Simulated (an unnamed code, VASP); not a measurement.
# Two plane-wave programs on Mn

Contents of INCAR:

```
SYSTEM = Mn
PREC = Accurate
ENCUT = 680
EDIFF = 1E-6
ISMEAR = -1
SIGMA = 0.003
LREAL = .False.
LASPH = .True.
NELM = 200
ALGO = Normal
ISIF = 2
LWAVE = .False.
LCHARG = .True.
ISPIN = 2
MAGMOM = 4.5
LORBIT = 11
LMAXMIX = 4
LDAU = .True.
LDAUTYPE = 2
LDAUL = 2
LDAUU = 6.3
LDAUJ = 0
LDAUPRINT = 1
GGA = PE
LELF = .True.
LVHAR = .True.
NBANDS = 18
GGA_COMPAT = .False.
```

The input KPOINTS:

```
regular mesh
0
Gamma
  11 11 11
  0 0 0
```

File POSCAR:

```
Mn
1.0
   -1.5405000000      1.5405000000      1.5405000000
    1.5405000000     -1.5405000000      1.5405000000
    1.5405000000      1.5405000000     -1.5405000000
Mn
1
Direct
    0.0000000000      0.0000000000      0.0000000000
```

Input for the unnamed code:

```yaml
crystal:
  lattice:
    - [-1.5405, 1.5405, 1.5405]
    - [1.5405, -1.5405, 1.5405]
    - [1.5405, 1.5405, -1.5405]
  atoms:
    - { symbol: Mn, position: [0.0, 0.0, 0.0], spin: 4.5 }
magnetization:
  spin_polarized: true
hamiltonian:
  xc: pbe
  pseudopotentials: { kind: paw }
  hubbard: { sites: [{ species: Mn, l: d, u_eff: 6.3 }] }
basis:
  ecutwfc: 420
kpoints:
  mp_grid: { grid: [11, 11, 11] }
scf:
  occupations: { method: fermi_dirac, width: 0.003 }
  lower_state_search: "off"
  algorithm: density_mixing
  max_iter: 50
  mixing: {}
output:
  forces: true
  stress: true
```

Alike in both runs: task single point; functional PBE; k mesh 11 × 11 × 11; occupations fermi-dirac, width 0.003 eV; collinear spin; Hubbard terms Mn d U = 6.3 eV.

|  | VASP | unnamed code |
| --- | --- | --- |
| version | VASP 6.6.1 | unnamed code |
| potentials or method | VASP PAW PBE potentials, release 64 (Mn_sv) | PAW, plane waves, scalar-relativistic |
| plane-wave cutoff (eV) | 680 | 420 |
| valence electrons in the cell | 15 | 15 |

The unnamed code gave:

| Property | Result |
| --- | --- |
| net moment per atom (μB) | 4.34 |
| size of the moment on the site where the two differ most (μB) | 4.21 |

**Question.** Estimate VASP's values.

**Answer.** net moment per atom (μB): 4.26; size of the moment on the site where the two differ most (μB): 4.21.

Site moments also hang on the region over which each program counts them. The programs project onto different local orbitals, so the same U acts differently, and such runs can settle in different states. The unnamed code's warnings: filled band counts differ across k points.

Time and hardware:

|  | unnamed code | VASP |
| --- | --- | --- |
| wall time | 1.3 s | not given |
| run on | 2 threads | 1 core |
| processor | Arm Neoverse V2 | AMD EPYC 7571 |
| launch command | `dft run input.yaml --threads 2 --pin off --max-ram 5120MiB --backend cpu --events-out ev --progress --plain --runs-dir out` | `mpirun -np 1 vasp_std > vasp.out` |

Each time is that of a single run on a shared host, so it is rough. A run may also have computed things that aren't shown. The unnamed code was a development build.
